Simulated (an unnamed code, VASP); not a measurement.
**One calculation of AgBr, two programs**

INCAR

```
  ALGO = Normal
  EDIFF = 1E-8
  ENCUT = 400
  GGA = PE
  GGA_COMPAT = False
  ISIF = 2
  ISMEAR = -1
  LASPH = True
  LCHARG = False
  LEFG = True
  LREAL = False
  LWAVE = False
  NBANDS = 16
  NELM = 120
  PREC = Accurate
  SIGMA = 0.03
```

KPOINTS

```
k-points
0
Gamma
  7 7 7
```

File POSCAR:

```
AgBr
1.0
    0.0000000000      2.9437710000      2.8860500000
    2.9437710000      0.0000000000      2.8860500000
    2.9437710000      2.9437710000      0.0000000000
Ag Br
1 1
Direct
    0.5000000000      0.5000000000      0.5000000000
    0.0000000000      0.0000000000      0.0000000000
```

Input for the unnamed code:

```yaml
crystal:
  lattice:
    - [0.0, 2.943771, 2.88605]
    - [2.943771, 0.0, 2.88605]
    - [2.943771, 2.943771, 0.0]
  atoms:
    - { symbol: Ag, position: [0.5, 0.5, 0.5] }
    - { symbol: Br, position: [0.0, 0.0, 0.0] }
kpoints:
  mp_grid: { grid: [7, 7, 7] }
scf:
  occupations: { method: fermi_dirac, width: 0.03 }
hamiltonian:
  xc: pbe
  pseudopotentials: { kind: all_electron, datasets: crystal }
output:
  forces: true
  stress: true
  eigenvalues: true
  efg: { contact_densities: true }
```

Change from the starting cell: equal xx and yy strain of +2 %, crystal datasets.

Alike in both runs: task electric field gradients; functional PBE; k mesh 7 × 7 × 7; occupations fermi-dirac, width 0.03 eV; no spin polarisation.

|  | VASP | unnamed code |
| --- | --- | --- |
| version | VASP 6.6.1 | unnamed code |
| potentials or method | VASP PAW PBE potentials, release 64 (Ag, Br), cutoff 400 eV | all-electron PAW with datasets made for the crystal, scalar-relativistic |

The unnamed code gave:

```
pressure (GPa)                                                : -0.1
traceless stress, the component that is largest in VASP (GPa) : 0.27
size of Vzz on the site where it differs most (V/Å²)          : 8.4
```

Q: Estimate VASP's values.

A: Pressure (GPa): -0.3; traceless stress, the component that is largest in VASP (GPa): 0.27; size of Vzz on the site where it differs most (V/Å²): 10.2.

The unnamed code ran all-electron here, and VASP with PAW potentials.

Run times:

|  | unnamed code | VASP |
| --- | --- | --- |
| wall time | 3.4 s | not given |
| run on | 1 thread | 1 core |
| processor | Intel Xeon 6975P-C (Granite Rapids) | Intel Xeon Platinum 8375C (Ice Lake) |
| launch command | `dft run input.yaml --threads 1 --pin off --max-ram 3072MiB --backend cpu --events-out ev --progress --plain --runs-dir out` | `mpirun -np 1 vasp_std > vasp.out` |

Each time is that of a single run on a host shared with other jobs, which can slow it. A run may also have computed things that aren't shown. The unnamed code was a development build.
